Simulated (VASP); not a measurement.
# Al5P2 in VASP: single point with PBE

Aim: the single point of Al5P2 with PBE.

Program: VASP 6.6.1. These are calculated values, not measurements. Logs are shortened: lines on timing, memory, paths and dates and some standing lists are left out, and cuts for length are marked.

### 1 The cell of the first run

The typed cell holds 7 atoms: a = 5.604 Å, b = 5.604 Å, c = 5.385 Å, α = 90.00°, β = 90.00°, γ = 130.29°.

The cell was generated, and may not be a known phase.

### 2 Single point, PBE

The input, INCAR:

```
SYSTEM = Al5P2
PREC     = Accurate       ! precision mode
ENCUT    = 500            ! plane-wave cutoff, eV
EDIFF    = 1E-6           ! SCF threshold, eV
ISMEAR   = 0              ! smearing method
SIGMA    = 0.2            ! smearing width, eV
LREAL    = .FALSE.        ! projectors in reciprocal space
LASPH    = .TRUE.         ! aspherical terms in the spheres
NELM     = 120            ! most SCF steps
ALGO     = Normal         ! electronic algorithm
ISIF     = 2              ! what is computed and relaxed
LWAVE    = .FALSE.        ! write WAVECAR
LCHARG   = .FALSE.        ! write CHGCAR
GGA      = PE             ! functional
NBANDS   = 22             ! bands
GGA_COMPAT= .FALSE.
```

The input, KPOINTS:

```
Automatic mesh
0
G
  4 4 3
  0 0 0
```

The input, POSCAR:

```
Al5P2
1.0
    2.3553432618     -5.0851170003      0.0000000000
    2.3553432618      5.0851170003      0.0000000000
    0.0000000000      0.0000000000      5.3852293057
Al P
5 2
Direct
    0.6711498585      0.3289625316      0.7456795623
    0.3288501415      0.6710374684      0.7456795623
    0.6710374684      0.3288501415      0.2543204377
    0.3289625316      0.6711498585      0.2543204377
    0.0000000000      0.0000000000      0.5000000000
    0.2219448623      0.2219448623      0.0000000000
    0.7780551377      0.7780551377      0.0000000000
```

Potentials or basis: VASP PAW PBE potentials, release 64 (Al, P).

Started as:

```sh
$ cat potpaw_PBE.64/Al/POTCAR potpaw_PBE.64/P/POTCAR > POTCAR
$ mpirun -np 1 vasp_std > vasp.out
```

OUTCAR:

```text
SYSTEM = Al5P2
   PREC = Accurate
   ENCUT = 500
   EDIFF = 1E-6
   ISMEAR = 0
   LREAL = .FALSE.
   LASPH = .TRUE.
   NELM = 120
   ISIF = 2
   GGA = PE

 ion  position               nearest neighbor table
   1  0.671  0.329  0.746-   7 2.57   6 2.57   3 2.65   3 2.74   2 2.85   2 2.85   5 3.21   5 3.21

   2  0.329  0.671  0.746-   6 2.57   7 2.57   4 2.65   4 2.74   1 2.85   1 2.85   5 3.21   5 3.21

   3  0.671  0.329  0.254-   6 2.57   7 2.57   1 2.65   1 2.74   4 2.85   4 2.85   5 3.21   5 3.21

   4  0.329  0.671  0.254-   7 2.57   6 2.57   2 2.65   2 2.74   3 2.85   3 2.85   5 3.21   5 3.21

   5  0.000  0.000  0.500-   6 2.89   7 2.89   6 2.89   7 2.89   3 3.21   2 3.21   1 3.21   4 3.21
                             1 3.21   3 3.21   2 3.21   4 3.21
   6  0.222  0.222  0.000-   7 2.09   3 2.57   2 2.57   4 2.57   1 2.57   7 2.62   5 2.89   5 2.89

   7  0.778  0.778  0.000-   6 2.09   4 2.57   1 2.57   2 2.57   3 2.57   6 2.62   5 2.89   5 2.89

  LATTYP: Found a base centered orthorhombic cell.
 ALAT       =     4.7106865236
 B/A-ratio  =     2.1589706616
 C/A-ratio  =     1.1431941562

  Lattice vectors:

 A1 = (   2.3553432618,  -5.0851170003,   0.0000000000)
 A2 = (   2.3553432618,   5.0851170003,   0.0000000000)
 A3 = (   0.0000000000,   0.0000000000,   5.3852293057)

Analysis of symmetry for initial positions (statically):
=====================================================================
 Subroutine PRICEL returns:
 Original cell was already a primitive cell.

 Routine SETGRP: Setting up the symmetry group for a
 base centered orthorhombic supercell.

 Subroutine GETGRP returns: Found  4 space group operations
 (whereof  4 operations were pure point group operations)
 out of a pool of  8 trial point group operations.

The static configuration has the point symmetry D_2 .

Analysis of symmetry for dynamics (positions and initial velocities):
=====================================================================
 Subroutine PRICEL returns:
 Original cell was already a primitive cell.

 Routine SETGRP: Setting up the symmetry group for a
 base centered orthorhombic supercell.

 Subroutine GETGRP returns: Found  4 space group operations
 (whereof  4 operations were pure point group operations)
 out of a pool of  8 trial point group operations.

The dynamic configuration has the point symmetry D_2 .

 Subroutine INISYM returns: Found  4 space group operations
 (whereof  4 operations are pure point group operations),
 and found     1 'primitive' translations

----------------------------------------------------------------------------------------

                                     Primitive cell

  volume of cell :     128.9999

  direct lattice vectors                    reciprocal lattice vectors
     2.355343262 -5.085117000  0.000000000     0.212283283 -0.098326155  0.000000000
     2.355343262  5.085117000  0.000000000     0.212283283  0.098326155  0.000000000
     0.000000000  0.000000000  5.385229306     0.000000000  0.000000000  0.185693114

  length of vectors
     5.604110704  5.604110704  5.385229306     0.233949193  0.233949193  0.185693114

  position of ions in fractional coordinates (direct lattice)
     0.671149859  0.328962532  0.745679562
     0.328850141  0.671037468  0.745679562
     0.671037468  0.328850141  0.254320438
     0.328962532  0.671149859  0.254320438
     0.000000000  0.000000000  0.500000000
     0.221944862  0.221944862  0.000000000
     0.778055138  0.778055138  0.000000000

  ion indices of the primitive-cell ions
   primitive index   ion index
                 1           1
                 2           2
                 3           3
                 4           4
                 5           5
                 6           6
                 7           7

----------------------------------------------------------------------------------------

 KPOINTS: Automatic mesh

Automatic generation of k-mesh.
 Grid dimensions read from file:
 generate k-points for:    4    4    3

 Generating k-lattice:

  Cartesian coordinates                     Fractional coordinates (reciprocal lattice)
     0.053070821 -0.024581539  0.000000000     0.250000000  0.000000000  0.000000000
     0.053070821  0.024581539  0.000000000     0.000000000  0.250000000  0.000000000
     0.000000000  0.000000000  0.061897705     0.000000000  0.000000000  0.333333333

  Length of vectors
     0.058487298  0.058487298  0.061897705

  Shift w.r.t. Gamma in fractional coordinates (k-lattice)
     0.000000000  0.000000000  0.000000000

 Subroutine IBZKPT returns following result:
 ===========================================

 Found     14 irreducible k-points:

 Following reciprocal coordinates:
            Coordinates               Weight
  0.000000  0.000000  0.000000      1.000000
  0.250000  0.000000  0.000000      4.000000
  0.500000  0.000000  0.000000      2.000000
  0.250000  0.250000  0.000000      2.000000
  0.500000  0.250000  0.000000      4.000000
 -0.250000  0.250000  0.000000      2.000000
  0.500000  0.500000  0.000000      1.000000
  0.000000  0.000000  0.333333      2.000000
  0.250000  0.000000  0.333333      8.000000
  0.500000  0.000000  0.333333      4.000000
  0.250000  0.250000  0.333333      4.000000
  0.500000  0.250000  0.333333      8.000000
 -0.250000  0.250000  0.333333      4.000000
  0.500000  0.500000  0.333333      2.000000
   k-points           NKPTS =     14   k-points in BZ     NKDIM =     14   number of bands    NBANDS=     22
   number of dos      NEDOS =    301   number of ions     NIONS =      7
   total plane-waves  NPLWV =  70560
   dimension x,y,z NGX =    42 NGY =   42 NGZ =   40
   dimension x,y,z NGXF=    84 NGYF=   84 NGZF=   80
   ions per type =               5   2
   NGX,Y,Z   is equivalent  to a cutoff of  12.46, 12.46, 12.35 a.u.
   NGXF,Y,Z  is equivalent  to a cutoff of  24.92, 24.92, 24.70 a.u.
 SYSTEM =  Al5P2
   PREC   = accura    normal or accurate (medium, high low for compatibility)
   ISTART =      0    job   : 0-new  1-cont  2-samecut
   ICHARG =      2    charge: 1-file 2-atom 10-const
   ISPIN  =      1    spin polarized calculation?
   LNONCOLLINEAR =      F non collinear calculations
   LSORBIT =      F    spin-orbit coupling
   LASPH  =      T    aspherical Exc in radial PAW
   ENCUT  =  500.0 eV  36.75 Ry    6.06 a.u.  10.22 10.22  9.82*2*pi/ulx,y,z
   NELM   =    120;   NELMIN=  2; NELMDL= -5     # of ELM steps
   EDIFF  = 0.1E-05   stopping-criterion for ELM
   LREAL  =      F    real-space projection
   EDIFFG = 0.1E-04   stopping-criterion for IOM
   NSW    =      0    number of steps for IOM
   IBRION =     -1    ionic relax: 0-MD 1-quasi-New 2-CG
   NFREE  =      0    steps in history (QN), initial steepest desc. (CG)
   ISIF   =      2    stress and relaxation
   ISYM   =      2    0-nonsym 1-usesym 2-fastsym
   POTIM  = 0.5000    time-step for ionic-motion
   TEBEG  =    0.0;   TEEND  =   0.0 temperature during run
   PSTRESS=    0.0 pullay stress
   NELECT =      25.0000    total number of electrons
   NUPDOWN=      -1.0000    fix difference up-down
   EMIN   =  10.00;   EMAX   =-10.00  energy-range for DOS
   EFERMI =   0.00;   METHOD = LEGACY
   ISMEAR =     0;   SIGMA  =   0.20  broadening in eV -4-tet -1-fermi 0-gaus
   EFERMI_NEDOS =   21; number of points for ismear=-14 and -15
   IALGO  =     38    algorithm
   IMIX   =      4    mixing-type and parameters
     AMIX     =   0.40;   BMIX     =  1.00
     AMIX_MAG =   1.60;   BMIX_MAG =  1.00
  volume/ion in A,a.u.               =      18.43       124.36
  Fermi-wavevector in a.u.,A,eV,Ry     =   0.947382  1.790292 12.211669  0.897532
  Thomas-Fermi vector in A             =   2.075470
   LORBIT       =      0    0 simple, 1 ext, 2 COOP (PROOUT), +10 PAW based schemes
   GGA     = PE    functional components
   LHFCALC =     F    Hartree Fock is set to
   AEXX    =    0.0000 exact exchange contribution
   IVDW    =     0    specifies the selected vdW correction
   LEPSILON=     F    determine dielectric tensor
   LRPA    =     F    only Hartree local field effects (RPA)
 non-spin polarized calculation
 Gauss-broadening in eV      SIGMA  =   0.20
  energy-cutoff  :      500.00
  volume of cell :      129.00
 maximum number of plane-waves:      3292
 NGX is ok and might be reduce to    42

 number of electron      24.9999999 magnetization

 Free energy of the ion-electron system (eV)
  ---------------------------------------------------
  ext. energy  EPLUGINS =         0.00000000
  ---------------------------------------------------
  free energy    TOTEN  =       -28.13401092 eV

  energy without entropy =      -28.10266740  energy(sigma->0) =      -28.11833916

 E-fermi :   6.7883     XC(G=0):  -9.8549

 val. band max:        6.6698468062   @ k =  -0.2500   0.2500   0.3333
 cond. band min:       6.9144774381   @ k =  -0.2500   0.2500   0.0000
 fundamental gap:      0.2446306319
 Fermi energy:         6.7883393144

 k-point     1 :       0.0000    0.0000    0.0000
  band No.  band energies     occupation
      1      -7.3212      2.00000
      2      -1.2098      2.00000
      3      -1.0875      2.00000
      4      -0.0938      2.00000
      5       0.1001      2.00000
      6       0.3355      2.00000
[... 14 lines left out ...]
     21      11.3200      0.00000
     22      12.8800      0.00000

 k-point     2 :       0.2500    0.0000    0.0000
  band No.  band energies     occupation
      1      -6.9177      2.00000
      2      -3.6050      2.00000
      3      -0.5665      2.00000
      4       0.5408      2.00000
      5       0.7638      2.00000
      6       1.9945      2.00000
[... 14 lines left out ...]
     21      11.7920      0.00000
     22      12.6682      0.00000

 k-point     3 :       0.5000    0.0000    0.0000
  band No.  band energies     occupation
      1      -6.0268      2.00000
      2      -5.2388      2.00000
      3      -0.3245      2.00000
      4       0.5826      2.00000
      5       1.7542      2.00000
      6       1.9047      2.00000
[... 14 lines left out ...]
     21      12.5557      0.00000
     22      12.7870      0.00000

 k-point     4 :       0.2500    0.2500    0.0000
  band No.  band energies     occupation
      1      -6.0319      2.00000
      2      -5.2279      2.00000
      3      -0.5471      2.00000
      4       1.0119      2.00000
      5       1.6370      2.00000
      6       2.0699      2.00000
[... 14 lines left out ...]
     21      13.4534      0.00000
     22      13.5583      0.00000

 k-point     5 :       0.5000    0.2500    0.0000
  band No.  band energies     occupation
      1      -6.8099      2.00000
      2      -3.6874      2.00000
      3      -1.5205      2.00000
      4       0.8386      2.00000
      5       1.5566      2.00000
      6       2.2548      2.00000
[... 167 lines left out ...]
 k-point    12 :       0.5000    0.2500    0.3333
  band No.  band energies     occupation
      1      -6.7371      2.00000
      2      -3.6013      2.00000
      3      -1.1423      2.00000
      4      -0.6328      2.00000
      5       1.0921      2.00000
      6       1.7841      2.00000
[... 14 lines left out ...]
     21      11.4298      0.00000
     22      11.6167      0.00000

 k-point    13 :      -0.2500    0.2500    0.3333
  band No.  band energies     occupation
      1      -7.1638      2.00000
      2      -1.6544      2.00000
      3      -1.0933      2.00000
      4      -0.9224      2.00000
      5      -0.5565      2.00000
      6       1.4154      2.00000
[... 14 lines left out ...]
     21      11.3115      0.00000
     22      11.8127      0.00000

 k-point    14 :       0.5000    0.5000    0.3333
  band No.  band energies     occupation
      1      -7.0919      2.00000
      2      -1.5984      2.00000
      3      -1.1616      2.00000
      4      -0.9614      2.00000
      5      -0.7505      2.00000
      6       0.3744      2.00000
[... 14 lines left out ...]
     21      10.3047      0.00000
     22      10.4757      0.00000

------------------------ aborting loop because EDIFF is reached ----------------------------------------

  FORCE on cell =-STRESS in cart. coord.  units (eV):
  Direction    XX          YY          ZZ          XY          YZ          ZX
  --------------------------------------------------------------------------------------
  -------------------------------------------------------------------------------------
  Total       -0.0870401     -0.0094134     -0.1149099      0.0000000      0.0000000      0.0000000
  in kB       -1.0810366     -0.1169145     -1.4271792      0.0000000      0.0000000      0.0000000
  external PRESSURE =      -0.8750434 kB  Pullay stress =       0.0000000 kB

 VOLUME and BASIS-vectors are now :
 -----------------------------------------------------------------------------
  energy-cutoff  :      500.00
  volume of cell :      129.00
      direct lattice vectors                 reciprocal lattice vectors
     2.355343262 -5.085117000  0.000000000     0.212283283 -0.098326155  0.000000000
     2.355343262  5.085117000  0.000000000     0.212283283  0.098326155  0.000000000
     0.000000000  0.000000000  5.385229306     0.000000000  0.000000000  0.185693114

 POSITION                                       TOTAL-FORCE (eV/Angst)
 -----------------------------------------------------------------------------------
      2.35561     -1.74006      4.01566        -0.000788      0.000122     -0.002625
      2.35508      1.74006      4.01566         0.000788     -0.000122     -0.002625
      2.35508     -1.74006      1.36957         0.000788      0.000122      0.002625
      2.35561      1.74006      1.36957        -0.000788     -0.000122      0.002625
      0.00000      0.00000      2.69261        -0.000000      0.000000      0.000000
      1.04551      0.00000      0.00000        -0.057343      0.000000      0.000000
      3.66517      0.00000      0.00000         0.057343      0.000000      0.000000
 -----------------------------------------------------------------------------------
    total drift:                                0.000000      0.000000     -0.000000

  FREE ENERGIE OF THE ION-ELECTRON SYSTEM (eV)
  ---------------------------------------------------
  free  energy   TOTEN  =       -28.1340109231 eV

  energy  without entropy=      -28.1026674028  energy(sigma->0) =      -28.11833916
```

Run time: 44 s. Hardware: 1 thread of Intel Xeon 8481C, shared host; peak memory 0.25 GiB.

What came out:

- Free energy: -28.1340 eV
- Pressure: -0.1 GPa
- Largest force: 0.057 eV/Å
- Band gap on the k mesh: zero (an odd number of electrons rules out a gap without spin polarisation)

Forces in eV/Å, atoms in the order of the input:
```
Al  -0.001  0.000 -0.003
Al   0.001  0.000 -0.003
Al   0.001  0.000  0.003
Al  -0.001  0.000  0.003
Al   0.000  0.000  0.000
P   -0.057  0.000  0.000
P    0.057  0.000  0.000
```

Stress tensor (GPa, compression positive):
```
-0.11  0.00  0.00
 0.00 -0.01  0.00
 0.00  0.00 -0.14
```

Caveat: the k points lie up to 0.39 Å⁻¹ apart, too coarse for converged energies and pressures of a metal.

The gap in the log of VASP goes by the Fermi energy; the results here count the filled bands.